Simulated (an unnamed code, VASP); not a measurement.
SnO in VASP and in the unnamed code

File INCAR:

```
  PREC = Accurate
  ENCUT = 520
  EDIFF = 1E-7
  ISMEAR = 0
  SIGMA = 0.02
  LREAL = False
  LASPH = True
  NELM = 80
  ALGO = Normal
  ISIF = 2
  LWAVE = False
  LCHARG = False
  GGA = PE
  NBANDS = 50
```

KPOINTS

```
Automatic mesh
0
Gamma
  10 10 4
```

Contents of POSCAR:

```
SnO
1.0
    2.5000000000     -2.8600000000      0.0000000000
    2.5000000000      2.8600000000      0.0000000000
    0.0000000000      0.0000000000     11.1200000000
Sn O
4 4
Direct
    0.0000000000      0.0000000000      0.0000000000
    0.0000000000      0.0000000000      0.5000000000
    0.5590000000      0.4410000000      0.2540000000
    0.4410000000      0.5590000000      0.7540000000
    0.9300000000      0.4300000000      0.3800000000
    0.0700000000      0.5700000000      0.8800000000
    0.5700000000      0.0700000000      0.3800000000
    0.4300000000      0.9300000000      0.8800000000
```

Input for the unnamed code:

```yaml
crystal:
  lattice:
    - [2.5, -2.86, 0.0]
    - [2.5, 2.86, 0.0]
    - [0.0, 0.0, 11.12]
  atoms:
    - { symbol: Sn, position: [0.0, 0.0, 0.0] }
    - { symbol: Sn, position: [0.0, 0.0, 0.5] }
    - { symbol: Sn, position: [0.559, 0.441, 0.254] }
    - { symbol: Sn, position: [0.441, 0.559, 0.754] }
    - { symbol: O, position: [0.93, 0.43, 0.38] }
    - { symbol: O, position: [0.07, 0.57, 0.88] }
    - { symbol: O, position: [0.57, 0.07, 0.38] }
    - { symbol: O, position: [0.43, 0.93, 0.88] }
basis:
  ecutwfc: 420
kpoints:
  mp_grid: { grid: [10, 10, 4] }
hamiltonian:
  xc: pbe
scf:
  occupations: { method: gaussian, width: 0.02 }
output:
  forces: true
  stress: true
  eigenvalues: true
```

Alike in both runs: task single point; functional PBE; k mesh 10 × 10 × 4; occupations gaussian, width 0.02 eV; no spin polarisation.

|  | VASP | unnamed code |
| --- | --- | --- |
| version | VASP 6.6.1 | unnamed code |
| potentials or method | VASP PAW PBE potentials, release 64 (Sn_d, O) | scalar-relativistic, plane waves, PAW |
| plane-wave cutoff (eV) | 520 | 420 |
| valence electrons in the cell | 80 | 80 |

VASP gave:

- gap on the k mesh at the Fermi level (eV): none
- pressure (GPa): 10.2
- traceless stress, the component that is largest in VASP (GPa): 20.55
- rms of the force components (eV/Å): 3.732

Which values does the unnamed code return?

gap on the k mesh at the Fermi level (eV): none; pressure (GPa): 10.0; traceless stress, the component that is largest in VASP (GPa): 20.64; rms of the force components (eV/Å): 3.709.

Atom by atom the forces differ by 0.044 eV/Å (rms over components). A gap of «none» marks a metal or a gap that the smearing closes.

Time and hardware:

- unnamed code: 56 s of wall time on 2 threads of an Intel Xeon at 2.5 GHz (Skylake/Cascade Lake), started by `dft run input.yaml --threads 2 --pin off --max-ram 5120MiB --backend cpu --events-out ev --progress --plain --runs-dir out`.

Each time is that of a single run on a shared host, so it is rough. A time includes anything else that the run computed. The unnamed code was a development build. These times show the scale of the cost.
